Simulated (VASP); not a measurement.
A run of VASP 6.6.1:

INCAR

```
PREC = Accurate ; ENCUT = 400
EDIFF = 1E-6 ; ISMEAR = -1
SIGMA = 0.05 ; LREAL = False
LASPH = True ; NELM = 200
ALGO = Normal ; ISIF = 2
LWAVE = False ; LCHARG = False
ISPIN = 2 ; MAGMOM = 0 0 0 0 0 0 0 0 0 0 0 0 0 0 0 0 1
LORBIT = 11 ; GGA = PS
NBANDS = 56 ; GGA_COMPAT = False
```

KPOINTS

```
regular mesh
0
Gamma
  2 2 2
```

The input POSCAR:

```
GaSi16
1.0
    0.0000000000      5.4300000000      5.4300000000
    5.4300000000      0.0000000000      5.4300000000
    5.4300000000      5.4300000000      0.0000000000
Si Ga
16 1
Direct
    0.0160681400     -0.0189594843      0.0142081031
    0.1265653775      0.1323296501      0.1205801105
   -0.0038581952      0.0024401473      0.4929373849
    0.0932596685      0.1555801105      0.6159300184
   -0.0032412523      0.5255616943      0.0132412523
    0.1044106814      0.6174125230      0.1636924494
   -0.0005064457      0.5119244936      0.5177255985
    0.1396132597      0.6274585635      0.6144567219
    0.5135819521     -0.0228453039      0.0131583794
    0.6532136280      0.1295303867      0.0810220994
    0.5109760589      0.0115653775      0.4502762431
    0.6323756906      0.1097974217      0.6100736648
    0.4841896869      0.5231399632      0.0177808471
    0.6438213628      0.6022375691      0.1332688766
    0.5216758748      0.5115285451      0.5009944751
    0.6247513812      0.6479005525      0.6282872928
    0.2456906077      0.2637937385      0.7537384899
```

Potentials or basis: VASP PAW PBE potentials, release 64 (Si, Ga_d).

The run is started by

```sh
$ cat potpaw_PBE.64/Si/POTCAR potpaw_PBE.64/Ga_d/POTCAR > POTCAR
$ mpirun -np 1 vasp_std > vasp.out
```

Hardware: 1 thread of Oxide Virtual Turin-like Processor, on a shared host.

Problem. How long does it take, and how much memory?

Solution. It took 3.8 min on 1 thread of Oxide Virtual Turin-like Processor, on a shared host, peak memory 0.46 GiB. Counts: scf iterations 14, k points 8.
